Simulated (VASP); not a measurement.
GaSb: single point with BLYP+D4

GaSb:

```xyz
2
Lattice="0.0000 3.0385 3.0385 3.0385 0.0000 3.0385 3.0385 3.0385 0.0000" Properties=species:S:1:pos:R:3 pbc="T T T"
Sb    4.5577    4.5577    4.5577
Ga    0.0000    0.0000    0.0000
```

```json
{
 "Program": "VASP 6.6.1",
 "Task": "single point",
 "Functional": "BLYP",
 "Dispersion": "D4",
 "Potentials or basis": "VASP PAW PBE potentials, release 64 (Sb, Ga_d)",
 "Cutoff": "520 eV",
 "k mesh": "8 × 8 × 8",
 "Occupations": "fermi-dirac, width 0.05 eV",
 "Spin": "no spin polarisation",
 "Dipole correction": "no",
 "Further INCAR settings": "ALGO = Normal; EDIFF = 1e-06; NBANDS = 16"
}
```

- Pressure: 1.7 GPa
- Dispersion energy per atom: -0.813 eV

Levels at points of the mesh, in eV from the Fermi level:
```
           k point  band 5  band 6  band 7  band 8  band 9  band 10  band 11  band 12  band 13  band 14
(0.00, 0.00, 0.00)  -15.16  -11.69   -0.07   -0.07   -0.07    -0.03     2.73     2.73     2.73     6.02
(0.50, 0.00, 0.00)  -15.16  -10.04   -6.53   -1.25   -1.25     0.37     3.75     3.75     6.62     9.55
(0.50, 0.50, 0.00)  -15.15   -9.18   -7.01   -2.68   -2.68     0.90     1.30     8.68     8.68    10.23
```

It took 18 s on 1 thread of AMD EPYC 9R45 96-Core Processor (Zen 5), on a shared host, peak memory 0.16 GiB.

Caveat: the PAW data sets were made with another functional, which shifts forces and pressure a little; spin-orbit coupling is left out, which moves the levels of the heavy elements; pairwise dispersion overbinds metals, which lowers pressure and volume.
